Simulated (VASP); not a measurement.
# Si8N (a cell with a defect) in VASP: notebook, part 2 of 2

VASP 6.6.1. The steps go on from the part before.

## (3) Single point, PBE

File INCAR:

```
PREC     = Accurate       # precision mode
ENCUT    = 520            # plane-wave cutoff, eV
EDIFF    = 1E-6           # SCF threshold, eV
ISMEAR   = 0              # smearing method
SIGMA    = 0.15           # smearing width, eV
LREAL    = F              # projectors in reciprocal space
LASPH    = T              # aspherical terms in the spheres
NELM     = 120            # most SCF steps
ALGO     = Normal         # electronic algorithm
ISIF     = 2              # what is computed and relaxed
LWAVE    = F              # write WAVECAR
LCHARG   = T              # write CHGCAR
GGA      = PE             # functional
LELF     = T              # ELF
LVHAR    = T            
NBANDS   = 28             # bands
GGA_COMPAT= F
```

File KPOINTS:

```
Automatic mesh
0
Gamma
  6 6 6
```

File POSCAR:

```
Si8N
1.0
    4.7218258405      2.7261474201      1.8874557466
   -4.7218258405      2.7261474201      1.8874557466
    0.0000000000     -5.4522948402      1.8874557466
Si N
8 1
Direct
    0.0198044603      0.7179030939      0.5216794332
    0.9801955397      0.2820969061      0.4783205668
    0.7140043589      0.7140043589      0.7140043589
    0.2820969061      0.4783205668      0.9801955397
    0.4783205668      0.9801955397      0.2820969061
    0.7179030939      0.5216794332      0.0198044603
    0.2859956411      0.2859956411      0.2859956411
    0.5216794332      0.0198044603      0.7179030939
    0.4679030939      0.1883460998     -0.5635288730
```

Potentials or basis: VASP PAW PBE potentials, release 64 (Si, N).

On the command line:

```bash
> cat potpaw_PBE.64/Si/POTCAR potpaw_PBE.64/N/POTCAR > POTCAR
> mpirun -np 1 vasp_std > vasp.out
```

OUTCAR:

```text
PREC = Accurate
   ENCUT = 520
   EDIFF = 1E-6
   ISMEAR = 0
   LREAL = F
   LASPH = T
   NELM = 120
   ISIF = 2
   GGA = PE

 ion  position               nearest neighbor table
   1  0.020  0.718  0.522-   2 2.36   3 2.38   8 2.39   6 2.39
   2  0.980  0.282  0.478-   1 2.36   7 2.38   5 2.39   4 2.39
   3  0.714  0.714  0.714-   8 2.38   1 2.38   6 2.38   7 2.42   9 2.45
   4  0.282  0.478  0.980-   6 2.36   7 2.38   5 2.39   2 2.39
   5  0.478  0.980  0.282-   9 1.26   8 2.36   7 2.38   4 2.39   2 2.39
   6  0.718  0.522  0.020-   4 2.36   3 2.38   8 2.39   1 2.39
[... 963 lines left out ...]
  in kB      590.7987148     82.9654786    173.3553659     60.4651804    -80.8224153   -211.0555109
  external PRESSURE =     282.3731864 kB  Pullay stress =       0.0000000 kB

 VOLUME and BASIS-vectors are now :
 -----------------------------------------------------------------------------
  energy-cutoff  :      520.00
  volume of cell :      145.78
      direct lattice vectors                 reciprocal lattice vectors
     4.721825841  2.726147420  1.887455747     0.105891241  0.061136337  0.176604582
    -4.721825841  2.726147420  1.887455747    -0.105891241  0.061136337  0.176604582
     0.000000000 -5.452294840  1.887455747     0.000000000 -0.122272673  0.176604582

 POSITION                                       TOTAL-FORCE (eV/Angst)
 -----------------------------------------------------------------------------------
     -3.29630     -0.83325      2.37704        -0.069257     -0.050636     -0.072733
      3.29630      0.83325      3.28533         0.619946      0.568171      0.022489
      0.00000      0.00000      4.04295        -0.660404      0.541713      1.179501
     -0.92653     -3.27130      3.28533        -0.064637      0.059272     -0.136856
     -2.36977      2.43805      3.28533        34.236032     10.261327    -19.747363
      0.92653      3.27130      2.37704         0.067557     -0.235553      0.455779
      0.00000      0.00000      1.61941        -9.958902      2.350882     -1.874838
      2.36977     -2.43805      2.37704        -0.080356     -1.652085      0.768169
      1.32002     -0.59074      2.06246       -24.089979    -11.843090     19.405851
 -----------------------------------------------------------------------------------
    total drift:                               -0.000077      0.000065      0.000302

  FREE ENERGIE OF THE ION-ELECTRON SYSTEM (eV)
  ---------------------------------------------------
  free  energy   TOTEN  =       -40.6602876163 eV

  energy  without entropy=      -40.6234077564  energy(sigma->0) =      -40.64184769
```

stdout:

```text
POSCAR found type information on POSCAR SiN
 POSCAR found :  2 types and       9 ions
 scaLAPACK will be used
 LDA part: xc-table for (Slater+PW92), standard interpolation
 POSCAR, INCAR and KPOINTS ok, starting setup
 FFT: planning ... GRIDC
 FFT: planning ... GRID_SOFT
 FFT: planning ... GRID
 WAVECAR not read
 entering main loop
```

Wall time 11 min (1 thread of Oxide Virtual Turin-like, shared host); peak memory 0.5 GiB.

Results:

```yaml
Free_energy: -40.6603 eV
Pressure: 28.2 GPa
Largest_force: 40.833 eV/Å
Band_gap_on_the_k_mesh: zero (an odd number of electrons rules out a gap without spin polarisation)
```

Forces on the atoms (eV/Å):
```
Si   -0.069  -0.051  -0.073
Si    0.620   0.568   0.022
Si   -0.660   0.542   1.180
Si   -0.065   0.059  -0.137
Si   34.236  10.261 -19.747
Si    0.068  -0.236   0.456
Si   -9.959   2.351  -1.875
Si   -0.080  -1.652   0.768
N   -24.090 -11.843  19.406
```

Levels at points of the mesh, in eV from the Fermi level:
```tsv
k point	band 14	band 15	band 16	band 17	band 18	band 19	band 20	band 21	band 22	band 23
(0.00, 0.00, 0.00)	-3.73	-2.89	-2.50	-1.10	-0.38	0.57	1.36	1.91	2.08	3.51
(0.50, 0.00, 0.00)	-2.51	-2.32	-1.84	-1.13	-0.47	-0.06	0.30	0.71	1.86	2.19
(0.00, 0.50, 0.00)	-2.51	-2.09	-1.59	-0.84	-0.44	0.10	0.19	1.03	1.97	2.20
(0.00, 0.00, 0.50)	-2.55	-2.32	-1.63	-1.37	-0.62	0.51	0.80	1.01	1.93	2.16
(0.50, 0.50, 0.00)	-2.45	-2.24	-2.12	-1.64	-0.83	-0.60	0.84	1.25	1.88	2.45
(0.50, 0.00, 0.50)	-2.81	-2.41	-2.10	-1.76	-0.33	0.14	0.30	0.94	1.68	2.09
(0.00, 0.50, 0.50)	-2.26	-2.04	-1.67	-1.49	-1.15	0.23	0.66	1.11	1.28	2.13
(0.50, 0.50, 0.50)	-2.59	-1.74	-1.64	-0.94	-0.31	0.91	1.38	1.71	2.46	2.62
```

Caveat: atoms lie so close that the PAW spheres overlap strongly, which falsifies energies and pressures; an odd number of electrons without spin polarisation forces a metal; a magnetic or distorted state may lie lower.
